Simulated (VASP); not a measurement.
Input of a VASP 6.6.1 run:

INCAR

```
SYSTEM = ZnSe
ALGO = Normal
EDIFF = 1E-6
ENCUT = 520
GGA = PE
ISIF = 2
ISMEAR = -1
LASPH = .TRUE.
LCHARG = .FALSE.
LREAL = .FALSE.
LWAVE = .FALSE.
NBANDS = 16
NELM = 60
PREC = Accurate
SIGMA = 0.02
```

File KPOINTS:

```
k-points
0
G
  8 8 8
  0 0 0
```

POSCAR

```
ZnSe
1.0
    0.0708105171      2.8324206848      2.8324206848
    2.8324206848      0.0708105171      2.8324206848
    2.9032312020      2.9032312020      0.0000000001
Zn Se
1 1
Direct
    0.0042277388      0.0042277388     -0.0042277388
    0.2457722612      0.2457722612      0.2542277388
```

Potentials or basis: VASP PAW PBE potentials, release 64 (Zn, Se).

Run with:

```sh
$ cat potpaw_PBE.64/Zn/POTCAR potpaw_PBE.64/Se/POTCAR > POTCAR
$ mpirun -np 1 vasp_std > vasp.out
```

Q: Estimate the pressure.

A: 2.5 GPa.

Q: Predict the largest force.

A: 0.021 eV/Å.

Q: Predict the band gap on the k mesh.

A: 1.12 eV, direct.

Forces on the atoms (eV/Å):
```
Zn   0.000  0.000  0.021
Se   0.000  0.000 -0.021
```

Caveat: the cell differs from its parent crystal (shear xy strain +5.0%).

The PBE single point behind this (2 atoms in its input) took 31 s (wall time) on one MPI rank of AMD EPYC 9R45 (Zen 5). The host was shared with other jobs, which can slow a run.
